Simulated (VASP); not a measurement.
# WCl3F2 (P-6m2) in VASP: single point with PBE

Aim: the single point of WCl3F2 with PBE.

Program: VASP 6.6.1. These are calculated values, not measurements. Logs are shortened: lines on timing, memory, paths and dates and some standing lists are left out, and cuts for length are marked.

## (1) The cell of the first run

Symmetry: P-6m2, No. 187, hexagonal system. Conventional cell: a = 4.109 Å, b = 4.109 Å, c = 8.131 Å, α = 90.00°, β = 90.00°, γ = 120.00°. Within 3.1 Å of W (site symmetry -6m2) lie 3 Cl at 2.37 Å and 6 F at 2.65 Å. Within 3.1 Å of Cl (site symmetry -6m2) lie 3 Cl at 2.37 Å. Within 3.1 Å of Cl (site symmetry -6m2) lie 3 W at 2.37 Å and 6 F at 2.65 Å. Within 3.1 Å of Cl (site symmetry -6m2) lie 3 Cl at 2.37 Å. Within 3.1 Å of F (site symmetry 3m) lie 1 F at 2.37 Å and 3 Cl at 2.65 Å and 3 W at 2.65 Å.

The cell was generated, and may not be a known phase.

## (2) Single point, PBE

Input file INCAR:

```
  PREC = Accurate
  ENCUT = 600
  EDIFF = 1E-6
  ISMEAR = 0
  SIGMA = 0.15
  LREAL = False
  LASPH = True
  NELM = 120
  ALGO = Normal
  ISIF = 2
  LWAVE = False
  LCHARG = True
  GGA = PE
  LELF = True
  LVHAR = True
  NBANDS = 34
  GGA_COMPAT = False
```

Input file KPOINTS:

```
regular mesh
0
Gamma
  3 3 2
```

Input file POSCAR:

```
WCl3F2
1.0
    4.1092701945      0.0000000000      0.0000000000
   -2.0546350972      3.5587323794      0.0000000000
    0.0000000000      0.0000000000      8.1313801968
W Cl F
1 3 2
Direct
    0.0000000000      0.0000000000      0.0000000000
    0.0000000000      0.0000000000      0.5000000000
    0.6666666667      0.3333333333      0.0000000000
    0.6666666667      0.3333333333      0.5000000000
    0.3333333333      0.6666666667      0.1456661455
    0.3333333333      0.6666666667      0.8543338545
```

Potentials or basis: VASP PAW PBE potentials, release 64 (W_sv, Cl, F).

Started as:

```sh
$ cat potpaw_PBE.64/W_sv/POTCAR potpaw_PBE.64/Cl/POTCAR potpaw_PBE.64/F/POTCAR > POTCAR
$ mpirun -np 1 vasp_std > vasp.out
```

OUTCAR:

```text
PREC = Accurate
   ENCUT = 600
   EDIFF = 1E-6
   ISMEAR = 0
   LREAL = False
   LASPH = True
   NELM = 120
   ISIF = 2
   GGA = PE

 ion  position               nearest neighbor table
   1  0.000  0.000  0.000-   3 2.37   3 2.37   3 2.37   6 2.65   5 2.65   5 2.65   6 2.65   5 2.65
                             6 2.65
   2  0.000  0.000  0.500-   4 2.37   4 2.37   4 2.37
   3  0.667  0.333  0.000-   1 2.37   1 2.37   1 2.37
   4  0.667  0.333  0.500-   2 2.37   2 2.37   2 2.37
   5  0.333  0.667  0.146-   1 2.65   1 2.65   1 2.65
   6  0.333  0.667  0.854-   1 2.65   1 2.65   1 2.65

  LATTYP: Found a hexagonal cell.
 ALAT       =     4.1092701945
 C/A-ratio  =     1.9787893743

  Lattice vectors:

 A1 = (   4.1092701945,   0.0000000000,   0.0000000000)
 A2 = (  -2.0546350972,   3.5587323794,   0.0000000000)
 A3 = (   0.0000000000,   0.0000000000,   8.1313801968)

Analysis of symmetry for initial positions (statically):
=====================================================================
 Subroutine PRICEL returns:
 Original cell was already a primitive cell.

 Routine SETGRP: Setting up the symmetry group for a
 hexagonal supercell.

 Subroutine GETGRP returns: Found 12 space group operations
 (whereof 12 operations were pure point group operations)
 out of a pool of 24 trial point group operations.

The static configuration has the point symmetry D_3h.

Analysis of symmetry for dynamics (positions and initial velocities):
=====================================================================
 Subroutine PRICEL returns:
 Original cell was already a primitive cell.

 Routine SETGRP: Setting up the symmetry group for a
 hexagonal supercell.

 Subroutine GETGRP returns: Found 12 space group operations
 (whereof 12 operations were pure point group operations)
 out of a pool of 24 trial point group operations.

The dynamic configuration has the point symmetry D_3h.

 Subroutine INISYM returns: Found 12 space group operations
 (whereof 12 operations are pure point group operations),
 and found     1 'primitive' translations

----------------------------------------------------------------------------------------

                                     Primitive cell

  volume of cell :     118.9116

  direct lattice vectors                    reciprocal lattice vectors
     4.109270194  0.000000000  0.000000000     0.243352214  0.140499466  0.000000000
    -2.054635097  3.558732379  0.000000000     0.000000000  0.280998933  0.000000000
     0.000000000  0.000000000  8.131380197     0.000000000  0.000000000  0.122980352

  length of vectors
     4.109270194  4.109270194  8.131380197     0.280998933  0.280998933  0.122980352

  position of ions in fractional coordinates (direct lattice)
     0.000000000  0.000000000  0.000000000
     0.000000000  0.000000000  0.500000000
     0.666666667  0.333333333  0.000000000
     0.666666667  0.333333333  0.500000000
     0.333333333  0.666666667  0.145666146
     0.333333333  0.666666667  0.854333854

  ion indices of the primitive-cell ions
   primitive index   ion index
                 1           1
                 2           2
                 3           3
                 4           4
                 5           5
                 6           6

----------------------------------------------------------------------------------------

 KPOINTS: regular mesh

Automatic generation of k-mesh.
 Grid dimensions read from file:
 generate k-points for:    3    3    2

 Generating k-lattice:

  Cartesian coordinates                     Fractional coordinates (reciprocal lattice)
     0.081117405  0.046833155  0.000000000     0.333333333  0.000000000  0.000000000
     0.000000000  0.093666311  0.000000000     0.000000000  0.333333333  0.000000000
     0.000000000  0.000000000  0.061490176     0.000000000  0.000000000  0.500000000

  Length of vectors
     0.093666311  0.093666311  0.061490176

  Shift w.r.t. Gamma in fractional coordinates (k-lattice)
     0.000000000  0.000000000  0.000000000

 Subroutine IBZKPT returns following result:
 ===========================================

 Found      6 irreducible k-points:

 Following reciprocal coordinates:
            Coordinates               Weight
  0.000000  0.000000  0.000000      1.000000
  0.333333  0.000000  0.000000      6.000000
  0.333333  0.333333  0.000000      2.000000
  0.000000  0.000000  0.500000      1.000000
  0.333333  0.000000  0.500000      6.000000
  0.333333  0.333333  0.500000      2.000000
   k-points           NKPTS =      6   k-points in BZ     NKDIM =      6   number of bands    NBANDS=     34
   number of dos      NEDOS =    301   number of ions     NIONS =      6
   total plane-waves  NPLWV =  90720
   dimension x,y,z NGX =    36 NGY =   36 NGZ =   70
   dimension x,y,z NGXF=    72 NGYF=   72 NGZF=  140
   ions per type =               1   3   2
   NGX,Y,Z   is equivalent  to a cutoff of  14.56, 14.56, 14.31 a.u.
   NGXF,Y,Z  is equivalent  to a cutoff of  29.13, 29.13, 28.62 a.u.
 SYSTEM =  unknown system
   PREC   = accura    normal or accurate (medium, high low for compatibility)
   ISTART =      0    job   : 0-new  1-cont  2-samecut
   ICHARG =      2    charge: 1-file 2-atom 10-const
   ISPIN  =      1    spin polarized calculation?
   LNONCOLLINEAR =      F non collinear calculations
   LSORBIT =      F    spin-orbit coupling
   LASPH  =      T    aspherical Exc in radial PAW
   ENCUT  =  600.0 eV  44.10 Ry    6.64 a.u.   8.21  8.21 16.24*2*pi/ulx,y,z
   NELM   =    120;   NELMIN=  2; NELMDL= -5     # of ELM steps
   EDIFF  = 0.1E-05   stopping-criterion for ELM
   LREAL  =      F    real-space projection
   EDIFFG = 0.1E-04   stopping-criterion for IOM
   NSW    =      0    number of steps for IOM
   IBRION =     -1    ionic relax: 0-MD 1-quasi-New 2-CG
   NFREE  =      0    steps in history (QN), initial steepest desc. (CG)
   ISIF   =      2    stress and relaxation
   ISYM   =      2    0-nonsym 1-usesym 2-fastsym
   POTIM  = 0.5000    time-step for ionic-motion
   TEBEG  =    0.0;   TEEND  =   0.0 temperature during run
   PSTRESS=    0.0 pullay stress
   NELECT =      49.0000    total number of electrons
   NUPDOWN=      -1.0000    fix difference up-down
   EMIN   =  10.00;   EMAX   =-10.00  energy-range for DOS
   EFERMI =   0.00;   METHOD = LEGACY
   ISMEAR =     0;   SIGMA  =   0.15  broadening in eV -4-tet -1-fermi 0-gaus
   EFERMI_NEDOS =   21; number of points for ismear=-14 and -15
   IALGO  =     38    algorithm
   IMIX   =      4    mixing-type and parameters
     AMIX     =   0.40;   BMIX     =  1.00
     AMIX_MAG =   1.60;   BMIX_MAG =  1.00
  volume/ion in A,a.u.               =      19.82       133.74
  Fermi-wavevector in a.u.,A,eV,Ry     =   1.218238  2.302136 20.192454  1.484103
  Thomas-Fermi vector in A             =   2.353531
   LORBIT       =      0    0 simple, 1 ext, 2 COOP (PROOUT), +10 PAW based schemes
   GGA     = PE    functional components
   LHFCALC =     F    Hartree Fock is set to
   AEXX    =    0.0000 exact exchange contribution
   IVDW    =     0    specifies the selected vdW correction
   LEPSILON=     F    determine dielectric tensor
   LRPA    =     F    only Hartree local field effects (RPA)
 non-spin polarized calculation
 Gauss-broadening in eV      SIGMA  =   0.15
  energy-cutoff  :      600.00
  volume of cell :      118.91
 maximum number of plane-waves:      3980
 NGX is ok and might be reduce to    36
   NGX = 17   NGY = 17   NGZ = 33

 number of electron      48.9999993 magnetization

 Free energy of the ion-electron system (eV)
  ---------------------------------------------------
  ext. energy  EPLUGINS =         0.00000000
  ---------------------------------------------------
  free energy    TOTEN  =       -21.50603644 eV

  energy without entropy =      -21.44853135  energy(sigma->0) =      -21.47728389

 E-fermi :   2.5086     XC(G=0):  -9.0733

 val. band max:        2.3989897788   @ k =   0.0000   0.0000   0.5000
 cond. band min:       2.6688253187   @ k =   0.3333   0.0000   0.0000
 fundamental gap:      0.2698355399
 Fermi energy:         2.5086372247

 k-point     1 :       0.0000    0.0000    0.0000
  band No.  band energies     occupation
      1     -73.0047      2.00000
      2     -37.3098      2.00000
      3     -37.3098      2.00000
      4     -36.7899      2.00000
      5     -20.3444      2.00000
      6     -19.7404      2.00000
[... 26 lines left out ...]
     33      11.3099      0.00000
     34      11.3099      0.00000

 k-point     2 :       0.3333    0.0000    0.0000
  band No.  band energies     occupation
      1     -73.0044      2.00000
      2     -37.3319      2.00000
      3     -37.3141      2.00000
      4     -36.7880      2.00000
      5     -20.2347      2.00000
      6     -19.7387      2.00000
[... 26 lines left out ...]
     33      11.7267      0.00000
     34      12.0508      0.00000

 k-point     3 :       0.3333    0.3333    0.0000
  band No.  band energies     occupation
      1     -73.0043      2.00000
      2     -37.3342      2.00000
      3     -37.3250      2.00000
      4     -36.7871      2.00000
      5     -20.1896      2.00000
      6     -19.7377      2.00000
[... 26 lines left out ...]
     33      10.1358      0.00000
     34      10.2706      0.00000

 k-point     4 :       0.0000    0.0000    0.5000
  band No.  band energies     occupation
      1     -73.0047      2.00000
      2     -37.3098      2.00000
      3     -37.3098      2.00000
      4     -36.7899      2.00000
      5     -20.3442      2.00000
      6     -19.7406      2.00000
[... 26 lines left out ...]
     33      11.2689      0.00000
     34      11.6216      0.00000

 k-point     5 :       0.3333    0.0000    0.5000
  band No.  band energies     occupation
      1     -73.0044      2.00000
      2     -37.3319      2.00000
      3     -37.3141      2.00000
      4     -36.7880      2.00000
      5     -20.2346      2.00000
      6     -19.7388      2.00000
[... 26 lines left out ...]
     33      11.4019      0.00000
     34      11.9429      0.00000

 k-point     6 :       0.3333    0.3333    0.5000
  band No.  band energies     occupation
      1     -73.0043      2.00000
      2     -37.3342      2.00000
      3     -37.3250      2.00000
      4     -36.7871      2.00000
      5     -20.1896      2.00000
      6     -19.7377      2.00000
[... 26 lines left out ...]
     33      10.1032      0.00000
     34      11.0550      0.00000

------------------------ aborting loop because EDIFF is reached ----------------------------------------

  FORCE on cell =-STRESS in cart. coord.  units (eV):
  Direction    XX          YY          ZZ          XY          YZ          ZX
  --------------------------------------------------------------------------------------
  -------------------------------------------------------------------------------------
  Total        0.1551668      0.1551668      0.0181379      0.0000000      0.0000000     -0.0000000
  in kB        2.0906685      2.0906685      0.2443839      0.0000000      0.0000000     -0.0000000
  external PRESSURE =       1.4752403 kB  Pullay stress =       0.0000000 kB

 VOLUME and BASIS-vectors are now :
 -----------------------------------------------------------------------------
  energy-cutoff  :      600.00
  volume of cell :      118.91
      direct lattice vectors                 reciprocal lattice vectors
     4.109270194  0.000000000  0.000000000     0.243352214  0.140499466  0.000000000
    -2.054635097  3.558732379  0.000000000     0.000000000  0.280998933  0.000000000
     0.000000000  0.000000000  8.131380197     0.000000000  0.000000000  0.122980352

 POSITION                                       TOTAL-FORCE (eV/Angst)
 -----------------------------------------------------------------------------------
      0.00000      0.00000      0.00000         0.000000     -0.000000      0.000000
      0.00000      0.00000      4.06569         0.000000     -0.000000      0.000000
      2.05464      1.18624      0.00000         0.000000     -0.000000      0.000000
      2.05464      1.18624      4.06569         0.000000     -0.000000      0.000000
     -0.00000      2.37249      1.18447        -0.000000      0.000000      0.000916
     -0.00000      2.37249      6.94691        -0.000000      0.000000     -0.000916
 -----------------------------------------------------------------------------------
    total drift:                                0.000001     -0.000001     -0.000000

  FREE ENERGIE OF THE ION-ELECTRON SYSTEM (eV)
  ---------------------------------------------------
  free  energy   TOTEN  =       -21.5060364359 eV

  energy  without entropy=      -21.4485313498  energy(sigma->0) =      -21.47728389
```

Wall time 35 s (1 thread of Intel Xeon 8481C, shared host); peak memory 0.29 GiB.

Results:

```yaml
Free_energy: -21.5060 eV
Pressure: 0.1 GPa
Band_gap_on_the_k_mesh: zero (an odd number of electrons rules out a gap without spin polarisation)
```

Stress tensor (GPa, compression positive):
```
0.21 0.00 0.00
0.00 0.21 0.00
0.00 0.00 0.02
```

Caveat: the k points lie up to 0.59 Å⁻¹ apart, too coarse for converged energies and pressures of a metal; spin-orbit coupling is left out, which moves the levels of the heavy elements; an odd number of electrons without spin polarisation forces a metal; a magnetic or distorted state may lie lower.

The gap in the log of VASP goes by the Fermi energy; the results here count the filled bands.